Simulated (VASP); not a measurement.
Input of a VASP 6.6.1 run:

File INCAR:

```
PREC = Accurate
ENCUT = 500
EDIFF = 1E-6
ISMEAR = 1
SIGMA = 0.3
LREAL = F
LASPH = T
NELM = 120
ALGO = Normal
ISIF = 2
LWAVE = F
LCHARG = F
GGA = PE
NBANDS = 21
GGA_COMPAT = F
```

KPOINTS

```
regular mesh
0
Gamma
  12 12 7
```

POSCAR

```
Ru
1.0
    2.7058000000      0.0000000000      0.0000000000
   -1.3529000000      2.3432915400      0.0000000000
    0.0000000000      0.0000000000      4.2819000000
Ru
2
Direct
    0.3333333333      0.6666666667      0.2500000000
    0.6666666667      0.3333333333      0.7500000000
```

Potentials or basis: VASP PAW PBE potentials, release 64 (Ru_pv).

The run is started by

```bash
$ cat potpaw_PBE.64/Ru_pv/POTCAR > POTCAR
$ mpirun -np 1 vasp_std > vasp.out
```

Task: What does it give for the pressure?

Result: 4.3 GPa.

Task: Predict the band gap on the k mesh.

Result: Zero (bands 14 and 15 overlap by 2.96 eV).

Stress tensor (GPa, compression positive):
```
4.18 0.00 0.00
0.00 4.18 0.00
0.00 0.00 4.45
```

Caveat: the cell stands under pressure.

Time and hardware: the PBE single point behind this (2 atoms in its input) needed 23 s on one MPI rank of Intel Xeon (Emerald Rapids). The host was shared with other jobs.
